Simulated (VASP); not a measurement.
A run of VASP 6.6.1:

The input INCAR:

```
SYSTEM = TiAl3
PREC = Accurate
ENCUT = 550
EDIFF = 1E-6
ISMEAR = 0
SIGMA = 0.1
LREAL = .FALSE.
LASPH = .TRUE.
NELM = 120
ALGO = Normal
ISIF = 2
LWAVE = .FALSE.
LCHARG = .FALSE.
GGA = PE
NBANDS = 18
GGA_COMPAT = .FALSE.
KPAR = 8
```

The input KPOINTS:

```
regular mesh
0
G
  18 18 18
  0 0 0
```

File POSCAR:

```
TiAl3
1.0
   -1.9417720925      1.9417720925      4.3538649295
    1.9417720925     -1.9417720925      4.3538649295
    1.9417720925      1.9417720925     -4.3538649295
Ti Al
1 3
Direct
    0.0000000000      0.0000000000      0.0000000000
    0.5000000000      0.5000000000      0.0000000000
    0.7500000000      0.2500000000      0.5000000000
    0.2500000000      0.7500000000      0.5000000000
```

Potentials or basis: VASP PAW PBE potentials, release 64 (Ti_sv, Al).

Run with:

```bash
$ cat potpaw_PBE.64/Ti_sv/POTCAR potpaw_PBE.64/Al/POTCAR > POTCAR
$ mpirun -np 8 vasp_std > vasp.out
```

Hardware: 8 MPI ranks on Intel(R) Xeon(R) Platinum 8259CL CPU @ 2.50GHz (Skylake/Cascade Lake) (shared host).

Problem. Estimate the wall time of this run.

Solution. Run time: 110 s on 8 MPI ranks on Intel(R) Xeon(R) Platinum 8259CL CPU @ 2.50GHz (Skylake/Cascade Lake), on a shared host, peak memory 0.7 GiB a rank. Counts: scf iterations 13, k points 480.
